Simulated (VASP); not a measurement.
A run of VASP 6.6.1 is set up as follows.

File POSCAR:

```
BaTiO3
1.0
    3.8342108356      0.0000000000      0.0000000000
    0.0000000000      3.8342108356      0.0000000000
    0.0000000000      0.0000000000      4.3136321454
Ba Ti O
1 1 3
Direct
    0.0000000000      0.0000000000      0.0000000000
    0.5000000000      0.5000000000      0.5000000000
    0.5000000000      0.5000000000      0.0000000000
    0.5000000000      0.0000000000      0.5000000000
    0.0000000000      0.5000000000      0.5000000000
```

Contents of INCAR.step1:

```
SYSTEM = BaTiO3
PREC     = Accurate       ! precision mode
ENCUT    = 520            ! plane-wave cutoff, eV
ISMEAR   = 0              ! smearing method
SIGMA    = 0.05           ! smearing width, eV
LREAL    = .False.        ! projectors in reciprocal space
LASPH    = .True.         ! aspherical terms in the spheres
NELM     = 100            ! most SCF steps
NBANDS   = 28             ! bands
GGA      = PE             ! functional
ALGO     = Normal         ! electronic algorithm
EDIFF    = 1E-4           ! SCF threshold, eV
LWAVE    = .True.         ! write WAVECAR
LCHARG   = .False.        ! write CHGCAR
```

INCAR.step2

```
SYSTEM = BaTiO3
PREC     = Accurate       ! precision mode
ENCUT    = 520            ! plane-wave cutoff, eV
EDIFF    = 1E-7           ! SCF threshold, eV
ISMEAR   = 0              ! smearing method
SIGMA    = 0.05           ! smearing width, eV
LREAL    = .False.        ! projectors in reciprocal space
LASPH    = .True.         ! aspherical terms in the spheres
NELM     = 100            ! most SCF steps
ALGO     = Normal         ! electronic algorithm
ISIF     = 2              ! what is computed and relaxed
LWAVE    = .False.        ! write WAVECAR
LCHARG   = .True.         ! write CHGCAR
METAGGA  = R2SCAN         ! meta-GGA
LMIXTAU  = .True.       
LELF     = .True.         ! ELF
LVHAR    = .True.       
NBANDS   = 28             ! bands
ISTART   = 1
```

The input KPOINTS:

```
regular mesh
0
Gamma
  8 8 8
  0 0 0
```

Potentials or basis: VASP PAW PBE potentials, release 64 (Ba_sv, Ti_sv, O).

Command:

```bash
$ cat potpaw_PBE.64/Ba_sv/POTCAR potpaw_PBE.64/Ti_sv/POTCAR potpaw_PBE.64/O/POTCAR > POTCAR
$ cp INCAR.step1 INCAR
$ mpirun -np 1 vasp_std > vasp.out
$ cp INCAR.step2 INCAR
$ mpirun -np 1 vasp_std > vasp.out
```

Estimate the band gap on the k mesh.

1.94 eV (least direct gap 2.18 eV).

What does it give for the pressure?

6.5 GPa.

Stress tensor (GPa, compression positive):
```
14.23  0.00  0.00
 0.00 14.23  0.00
 0.00  0.00 -8.99
```

Caveat: the cell differs from its parent crystal (strain -0.040 along x and y, +0.080 along z); the stress differs along the axes, from -9 to 14 GPa; the PAW data sets were made with another functional, which shifts forces and pressure a little; spin-orbit coupling is left out, which moves the levels of the heavy elements. A k mesh can miss the band edges.

Cost: the r2SCAN single point behind this (5 atoms in its input) needed 14 min on one MPI rank of Intel Xeon 8259CL. The host was shared with other jobs.
